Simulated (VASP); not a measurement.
Input of a VASP 6.6.1 run:

The input POSCAR:

```
Co
1.0
    2.3847777609      0.0000000000      0.0000000000
   -1.1923888805      2.0652781233      0.0000000000
    0.0000000000      0.0000000000      7.7711326330
Co
4
Direct
    0.0000000000      0.0000000000      1.0000000000
    0.0000000000      0.0000000000      0.5000000000
    0.3333333333      0.6666666667      0.2500000000
    0.6666666667      0.3333333333      0.7500000000
```

The input INCAR.step1:

```
PREC = Accurate ; ENCUT = 520
ISMEAR = -1 ; SIGMA = 0.1
LREAL = F ; LASPH = T
NELM = 60 ; NBANDS = 26
GGA = PE ; ALGO = Normal
EDIFF = 1E-4 ; LWAVE = T
LCHARG = F
```

The input INCAR.step2:

```
PREC = Accurate ; ENCUT = 520
EDIFF = 1E-6 ; ISMEAR = -1
SIGMA = 0.1 ; LREAL = F
LASPH = T ; NELM = 60
ALGO = Normal ; ISIF = 2
LWAVE = F ; LCHARG = F
METAGGA = R2SCAN ; LMIXTAU = T
NBANDS = 26 ; ISTART = 1
```

KPOINTS

```
regular mesh
0
Gamma
  17 17 5
```

Potentials or basis: VASP PAW PBE potentials, release 64 (Co).

Command:

```console
$ cat potpaw_PBE.64/Co/POTCAR > POTCAR
$ cp INCAR.step1 INCAR
$ mpirun -np 1 vasp_std > vasp.out
$ cp INCAR.step2 INCAR
$ mpirun -np 1 vasp_std > vasp.out
```

(1) Estimate the band gap on the k mesh.

(2) What does it give for the pressure?

Answers

(1) zero (bands 18 and 19 overlap by 1.20 eV).

(2) 12.8 GPa.

Caveat: the cell stands under pressure; the PAW data sets were made with another functional, which shifts forces and pressure a little; the run has no spin polarisation.

The r2SCAN single point behind this (4 atoms in its input) took 6.8 min of wall time on one MPI rank of Intel Xeon 8259CL. The host was shared, so the time is rough.
